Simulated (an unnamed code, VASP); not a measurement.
**MgO in VASP and in the unnamed code**

File POSCAR:

```
MgO
1.0
    3.4840197800      0.0000000000      0.0000000000
   -1.7420098900      3.0172496368      0.0000000000
    0.0000000000      0.0000000000      4.1853204555
Mg O
2 2
Direct
    0.3333333333      0.6666666667      0.2500000000
    0.6666666667      0.3333333333      0.7500000000
    0.6666666667      0.3333333333      0.2500000000
    0.3333333333      0.6666666667      0.7500000000
```

File INCAR.step1:

```
  PREC = Accurate
  ENCUT = 520
  EDIFF = 1E-5
  ISMEAR = 0
  SIGMA = 0.01
  LREAL = F
  LASPH = T
  NELM = 100
  ALGO = Normal
  ISIF = 2
  LWAVE = T
  LCHARG = F
  GGA = PE
  NBANDS = 16
```

The input INCAR.step2:

```
  PREC = Accurate
  ENCUT = 520
  EDIFF = 1E-7
  ISMEAR = 0
  SIGMA = 0.01
  LREAL = F
  LASPH = T
  NELM = 100
  ALGO = Normal
  ISIF = 2
  LWAVE = F
  LCHARG = F
  GGA = PE
  LHFCALC = T
  AEXX = 0.25
  PRECFOCK = Normal
  ISTART = 1
  NBANDS = 16
```

Contents of KPOINTS:

```
regular mesh
0
Gamma
  6 6 4
```

Input for the unnamed code:

```yaml
crystal:
  lattice:
    - [3.48401978, 0.0, 0.0]
    - [-1.74200989, 3.0172496368, 0.0]
    - [0.0, 0.0, 4.1853204555]
  atoms:
    - { symbol: Mg, position: [0.3333333333, 0.6666666667, 0.25] }
    - { symbol: Mg, position: [0.6666666667, 0.3333333333, 0.75] }
    - { symbol: O, position: [0.6666666667, 0.3333333333, 0.25] }
    - { symbol: O, position: [0.3333333333, 0.6666666667, 0.75] }
kpoints:
  mp_grid: { grid: [6, 6, 4] }
  band_path:
    path:
      - [0.0, 0.0, 0.0]
      - [0.5, 0.0, 0.0]
      - [0.3333333333, 0.3333333333, 0.0]
      - [0.0, 0.0, 0.5]
      - [0.5, 0.0, 0.5]
      - [0.3333333333, 0.3333333333, 0.5]
    npoints: 1
hamiltonian:
  xc: pbe0
scf:
  occupations: { method: fixed }
  n_extra_bands: 5
output:
  forces: true
  stress: true
  eigenvalues: true
```

Alike in both runs: task single point; functional PBE0; k mesh 6 × 6 × 4; no spin polarisation.

|  | VASP | unnamed code |
| --- | --- | --- |
| version | VASP 6.6.1 | unnamed code |
| potentials or method | VASP PAW PBE potentials, release 64 (Mg, O) | plane waves, PAW |
| plane-wave cutoff (eV) | 520 | 420 |
| occupations | gaussian, width 0.01 eV | fixed |
| valence electrons in the cell | 16 | 32 |

VASP gave:

| Property | Result |
| --- | --- |
| gap on the k mesh at the Fermi level (eV) | 5.75 |
| pressure (GPa) | -0.2 |
| traceless stress, the component that is largest in VASP (GPa) | -0.09 |

Estimate the unnamed code's values.

gap on the k mesh at the Fermi level (eV): 5.76; pressure (GPa): 0.0; traceless stress, the component that is largest in VASP (GPa): -0.04.

VASP's potentials hold 16 valence electrons a cell and the unnamed code's 32, so a difference there can come from the potentials and not from the codes. The unnamed code's warnings: stress exchange threshold loose, stress scf threshold loose.

Run times:

|  | VASP | unnamed code |
| --- | --- | --- |
| wall time | not given | 140 s |
| run on | 1 core | 2 threads |
| processor | AMD EPYC 9R45 (Zen 5) | not recorded |
| launch command | `mpirun -np 1 vasp_std > vasp.out` | `dft run input.yaml --threads 2 --pin off --max-ram 2211MiB --backend cpu --events-out ev --progress --plain --runs-dir out` |

Each time is that of a single run on a shared host, so it is rough. A time includes anything else that the run computed. The unnamed code was a development build. These times show the scale of the cost.
